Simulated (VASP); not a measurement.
# KRb3 (Pm-3m) in VASP: single point with LDA

Aim: the single point of KRb3 with LDA.

Everything below comes from runs of VASP 6.6.1. Logs are shortened: lines on timing, memory, paths and dates and some standing lists are left out, and cuts for length are marked.

**1. The cell of the first run**

It takes space group Pm-3m (No. 221, cubic). The conventional cell has a = 7.141 Å, b = 7.141 Å, c = 7.141 Å, α = 90.00°, β = 90.00°, γ = 90.00°.

**2. Single point, LDA**

The input, INCAR:

```
SYSTEM = KRb3
PREC = Accurate
ENCUT = 500
EDIFF = 1E-6
ISMEAR = -1
SIGMA = 0.01
LREAL = .False.
LASPH = .True.
NELM = 120
ALGO = Normal
ISIF = 2
LWAVE = .False.
LCHARG = .False.
GGA = CA
NBANDS = 26
GGA_COMPAT = .False.
```

The input, KPOINTS:

```
Automatic mesh
0
Gamma
  4 4 4
  0 0 0
```

The input, POSCAR:

```
KRb3
1.0
    7.1414850000      0.0000000000      0.0000000000
    0.0000000000      7.1414850000      0.0000000000
    0.0000000000      0.0000000000      7.1414850000
K Rb
1 3
Direct
    0.0000000000      0.0000000000      0.0000000000
    0.0000000000      0.5000000000      0.5000000000
    0.5000000000      0.0000000000      0.5000000000
    0.5000000000      0.5000000000      0.0000000000
```

Potentials or basis: VASP PAW LDA potentials, release 64 (K_sv, Rb_sv).

Started as:

```sh
$ cat potpaw_LDA.64/K_sv/POTCAR potpaw_LDA.64/Rb_sv/POTCAR > POTCAR
$ mpirun -np 1 vasp_std > vasp.out
```

OUTCAR:

```text
SYSTEM = KRb3
   PREC = Accurate
   ENCUT = 500
   EDIFF = 1E-6
   ISMEAR = -1
   LREAL = .False.
   LASPH = .True.
   NELM = 120
   ISIF = 2
   GGA = CA

 ion  position               nearest neighbor table
   1  0.000  0.000  0.000-
   2  0.000  0.500  0.500-   3 5.05   4 5.05   4 5.05   3 5.05   3 5.05   4 5.05   4 5.05   3 5.05

   3  0.500  0.000  0.500-   2 5.05   4 5.05   4 5.05   2 5.05   4 5.05   4 5.05   2 5.05   2 5.05

   4  0.500  0.500  0.000-   2 5.05   3 5.05   2 5.05   3 5.05   3 5.05   3 5.05   2 5.05   2 5.05

  LATTYP: Found a simple cubic cell.
 ALAT       =     7.1414850000

  Lattice vectors:

 A1 = (   7.1414850000,   0.0000000000,   0.0000000000)
 A2 = (   0.0000000000,   7.1414850000,   0.0000000000)
 A3 = (   0.0000000000,   0.0000000000,   7.1414850000)

Analysis of symmetry for initial positions (statically):
=====================================================================
 Subroutine PRICEL returns:
 Original cell was already a primitive cell.

 Routine SETGRP: Setting up the symmetry group for a
 simple cubic supercell.

 Subroutine GETGRP returns: Found 48 space group operations
 (whereof 48 operations were pure point group operations)
 out of a pool of 48 trial point group operations.

The static configuration has the point symmetry O_h .

Analysis of symmetry for dynamics (positions and initial velocities):
=====================================================================
 Subroutine PRICEL returns:
 Original cell was already a primitive cell.

 Routine SETGRP: Setting up the symmetry group for a
 simple cubic supercell.

 Subroutine GETGRP returns: Found 48 space group operations
 (whereof 48 operations were pure point group operations)
 out of a pool of 48 trial point group operations.

The dynamic configuration has the point symmetry O_h .

 Subroutine INISYM returns: Found 48 space group operations
 (whereof 48 operations are pure point group operations),
 and found     1 'primitive' translations

----------------------------------------------------------------------------------------

                                     Primitive cell

  volume of cell :     364.2215

  direct lattice vectors                    reciprocal lattice vectors
     7.141485000  0.000000000  0.000000000     0.140026899  0.000000000  0.000000000
     0.000000000  7.141485000  0.000000000     0.000000000  0.140026899  0.000000000
     0.000000000  0.000000000  7.141485000     0.000000000  0.000000000  0.140026899

  length of vectors
     7.141485000  7.141485000  7.141485000     0.140026899  0.140026899  0.140026899

  position of ions in fractional coordinates (direct lattice)
     0.000000000  0.000000000  0.000000000
     0.000000000  0.500000000  0.500000000
     0.500000000  0.000000000  0.500000000
     0.500000000  0.500000000  0.000000000

  ion indices of the primitive-cell ions
   primitive index   ion index
                 1           1
                 2           2
                 3           3
                 4           4

----------------------------------------------------------------------------------------

 KPOINTS: Automatic mesh

Automatic generation of k-mesh.
 Grid dimensions read from file:
 generate k-points for:    4    4    4

 Generating k-lattice:

  Cartesian coordinates                     Fractional coordinates (reciprocal lattice)
     0.035006725  0.000000000  0.000000000     0.250000000  0.000000000  0.000000000
     0.000000000  0.035006725  0.000000000     0.000000000  0.250000000  0.000000000
     0.000000000  0.000000000  0.035006725     0.000000000  0.000000000  0.250000000

  Length of vectors
     0.035006725  0.035006725  0.035006725

  Shift w.r.t. Gamma in fractional coordinates (k-lattice)
     0.000000000  0.000000000  0.000000000

 Subroutine IBZKPT returns following result:
 ===========================================

 Found     10 irreducible k-points:

 Following reciprocal coordinates:
            Coordinates               Weight
  0.000000  0.000000  0.000000      1.000000
  0.250000  0.000000  0.000000      6.000000
  0.500000  0.000000  0.000000      3.000000
  0.250000  0.250000  0.000000     12.000000
  0.500000  0.250000  0.000000     12.000000
  0.500000  0.500000  0.000000      3.000000
  0.250000  0.250000  0.250000      8.000000
  0.500000  0.250000  0.250000     12.000000
  0.500000  0.500000  0.250000      6.000000
  0.500000  0.500000  0.500000      1.000000
   k-points           NKPTS =     10   k-points in BZ     NKDIM =     10   number of bands    NBANDS=     26
   number of dos      NEDOS =    301   number of ions     NIONS =      4
   total plane-waves  NPLWV = 157464
   dimension x,y,z NGX =    54 NGY =   54 NGZ =   54
   dimension x,y,z NGXF=   108 NGYF=  108 NGZF=  108
   ions per type =               1   3
   NGX,Y,Z   is equivalent  to a cutoff of  12.57, 12.57, 12.57 a.u.
   NGXF,Y,Z  is equivalent  to a cutoff of  25.14, 25.14, 25.14 a.u.
 SYSTEM =  KRb3
   PREC   = accura    normal or accurate (medium, high low for compatibility)
   ISTART =      0    job   : 0-new  1-cont  2-samecut
   ICHARG =      2    charge: 1-file 2-atom 10-const
   ISPIN  =      1    spin polarized calculation?
   LNONCOLLINEAR =      F non collinear calculations
   LSORBIT =      F    spin-orbit coupling
   LASPH  =      T    aspherical Exc in radial PAW
   ENCUT  =  500.0 eV  36.75 Ry    6.06 a.u.  13.02 13.02 13.02*2*pi/ulx,y,z
   NELM   =    120;   NELMIN=  2; NELMDL= -5     # of ELM steps
   EDIFF  = 0.1E-05   stopping-criterion for ELM
   LREAL  =      F    real-space projection
   EDIFFG = 0.1E-04   stopping-criterion for IOM
   NSW    =      0    number of steps for IOM
   IBRION =     -1    ionic relax: 0-MD 1-quasi-New 2-CG
   NFREE  =      0    steps in history (QN), initial steepest desc. (CG)
   ISIF   =      2    stress and relaxation
   ISYM   =      2    0-nonsym 1-usesym 2-fastsym
   POTIM  = 0.5000    time-step for ionic-motion
   TEBEG  =    0.0;   TEEND  =   0.0 temperature during run
   PSTRESS=    0.0 pullay stress
   NELECT =      36.0000    total number of electrons
   NUPDOWN=      -1.0000    fix difference up-down
   EMIN   =  10.00;   EMAX   =-10.00  energy-range for DOS
   EFERMI =   0.00;   METHOD = LEGACY
   ISMEAR =    -1;   SIGMA  =   0.01  broadening in eV -4-tet -1-fermi 0-gaus
   EFERMI_NEDOS =   21; number of points for ismear=-14 and -15
   IALGO  =     38    algorithm
   IMIX   =      4    mixing-type and parameters
     AMIX     =   0.40;   BMIX     =  1.00
     AMIX_MAG =   1.60;   BMIX_MAG =  1.00
  volume/ion in A,a.u.               =      91.06       614.47
  Fermi-wavevector in a.u.,A,eV,Ry     =   0.756927  1.430384  7.795294  0.572938
  Thomas-Fermi vector in A             =   1.855158
   LORBIT       =      0    0 simple, 1 ext, 2 COOP (PROOUT), +10 PAW based schemes
   GGA     = CA    functional components
   LHFCALC =     F    Hartree Fock is set to
   AEXX    =    0.0000 exact exchange contribution
   IVDW    =     0    specifies the selected vdW correction
   LEPSILON=     F    determine dielectric tensor
   LRPA    =     F    only Hartree local field effects (RPA)
 non-spin polarized calculation
  energy-cutoff  :      500.00
  volume of cell :      364.22
 maximum number of plane-waves:      9328
 NGX is ok and might be reduce to    54

 number of electron      35.9999998 magnetization

 Free energy of the ion-electron system (eV)
  ---------------------------------------------------
  ext. energy  EPLUGINS =         0.00000000
  ---------------------------------------------------
  free energy    TOTEN  =        -4.18035259 eV

  energy without entropy =       -4.17677449  energy(sigma->0) =       -4.17856354

 E-fermi :  -0.2893     XC(G=0):  -5.5925

 val. band max:       -0.3048644141   @ k =   0.5000   0.5000   0.5000
 cond. band min:      -0.2759522467   @ k =   0.2500   0.2500   0.0000
 fundamental gap:      0.0289121674
 Fermi energy:        -0.2892838439

 k-point     1 :       0.0000    0.0000    0.0000
  band No.  band energies     occupation
      1     -32.2881      2.00000
      2     -29.1224      2.00000
      3     -29.1185      2.00000
      4     -29.1185      2.00000
      5     -15.9957      2.00000
      6     -15.9957      2.00000
[... 18 lines left out ...]
     25       1.5829      0.00000
     26       1.5829      0.00000

 k-point     2 :       0.2500    0.0000    0.0000
  band No.  band energies     occupation
      1     -32.2881      2.00000
      2     -29.1219      2.00000
      3     -29.1190      2.00000
      4     -29.1185      2.00000
      5     -15.9958      2.00000
      6     -15.9957      2.00000
[... 18 lines left out ...]
     25       1.7377      0.00000
     26       1.8015      0.00000

 k-point     3 :       0.5000    0.0000    0.0000
  band No.  band energies     occupation
      1     -32.2881      2.00000
      2     -29.1211      2.00000
      3     -29.1198      2.00000
      4     -29.1185      2.00000
      5     -15.9959      2.00000
      6     -15.9957      2.00000
[... 18 lines left out ...]
     25       1.9693      0.00000
     26       2.1134      0.00000

 k-point     4 :       0.2500    0.2500    0.0000
  band No.  band energies     occupation
      1     -32.2881      2.00000
      2     -29.1215      2.00000
      3     -29.1192      2.00000
      4     -29.1188      2.00000
      5     -15.9958      2.00000
      6     -15.9958      2.00000
[... 18 lines left out ...]
     25       1.7429      0.00000
     26       1.7960      0.00000
[... 90 lines left out ...]
      1     -32.2881      2.00000
      2     -29.1205      2.00000
      3     -29.1198      2.00000
      4     -29.1192      2.00000
      5     -15.9959      2.00000
      6     -15.9958      2.00000
[... 18 lines left out ...]
     25       2.1498      0.00000
     26       2.1510      0.00000

 k-point     9 :       0.5000    0.5000    0.2500
  band No.  band energies     occupation
      1     -32.2881      2.00000
      2     -29.1198      2.00000
      3     -29.1198      2.00000
      4     -29.1198      2.00000
      5     -15.9959      2.00000
      6     -15.9959      2.00000
[... 18 lines left out ...]
     25       2.6271      0.00000
     26       2.6308      0.00000

 k-point    10 :       0.5000    0.5000    0.5000
  band No.  band energies     occupation
      1     -32.2881      2.00000
      2     -29.1198      2.00000
      3     -29.1198      2.00000
      4     -29.1198      2.00000
      5     -15.9960      2.00000
      6     -15.9960      2.00000
[... 18 lines left out ...]
     25       3.0353      0.00000
     26       3.0679      0.00000

------------------------ aborting loop because EDIFF is reached ----------------------------------------

  FORCE on cell =-STRESS in cart. coord.  units (eV):
  Direction    XX          YY          ZZ          XY          YZ          ZX
  --------------------------------------------------------------------------------------
  -------------------------------------------------------------------------------------
  Total       -1.1856737     -1.1856737     -1.1856737      0.0000000      0.0000000     -0.0000000
  in kB       -5.2156708     -5.2156708     -5.2156708      0.0000000      0.0000000     -0.0000000
  external PRESSURE =      -5.2156708 kB  Pullay stress =       0.0000000 kB

 VOLUME and BASIS-vectors are now :
 -----------------------------------------------------------------------------
  energy-cutoff  :      500.00
  volume of cell :      364.22
      direct lattice vectors                 reciprocal lattice vectors
     7.141485000  0.000000000  0.000000000     0.140026899  0.000000000  0.000000000
     0.000000000  7.141485000  0.000000000     0.000000000  0.140026899  0.000000000
     0.000000000  0.000000000  7.141485000     0.000000000  0.000000000  0.140026899

 POSITION                                       TOTAL-FORCE (eV/Angst)
 -----------------------------------------------------------------------------------
      0.00000      0.00000      0.00000         0.000000      0.000000      0.000000
      0.00000      3.57074      3.57074         0.000000      0.000000      0.000000
      3.57074      0.00000      3.57074         0.000000      0.000000      0.000000
      3.57074      3.57074      0.00000         0.000000      0.000000      0.000000
 -----------------------------------------------------------------------------------
    total drift:                                0.000000      0.000000      0.000000

  FREE ENERGIE OF THE ION-ELECTRON SYSTEM (eV)
  ---------------------------------------------------
  free  energy   TOTEN  =        -4.1803525911 eV

  energy  without entropy=       -4.1767744869  energy(sigma->0) =       -4.17856354
```

It took 85 s on 1 thread of Intel Xeon (Emerald Rapids), shared host; peak memory 0.33 GiB.

Results:

```yaml
Free_energy: -4.1804 eV
Pressure: -0.5 GPa
Band_gap_on_the_k_mesh: zero (bands 18 and 19 overlap by 0.91 eV)
```

Levels at points of the mesh, in eV from the Fermi level:
```
           k point  band 14  band 15  band 16  band 17  band 18  band 19  band 20  band 21  band 22  band 23
(0.00, 0.00, 0.00)   -12.95   -12.95   -12.95    -2.00     0.56     0.72     0.72     1.32     1.32     1.32
(0.50, 0.00, 0.00)   -12.97   -12.95   -12.95    -1.14    -1.12     1.14     1.33     1.42     1.42     1.62
(0.50, 0.50, 0.00)   -12.97   -12.95   -12.95    -0.36    -0.36    -0.36    -0.29     1.68     1.85     1.96
(0.50, 0.50, 0.50)   -12.95   -12.95   -12.95    -0.02     0.13     0.13     0.13     0.61     0.61     0.61
```

The gap in the log of VASP goes by the Fermi energy; the results here count the filled bands.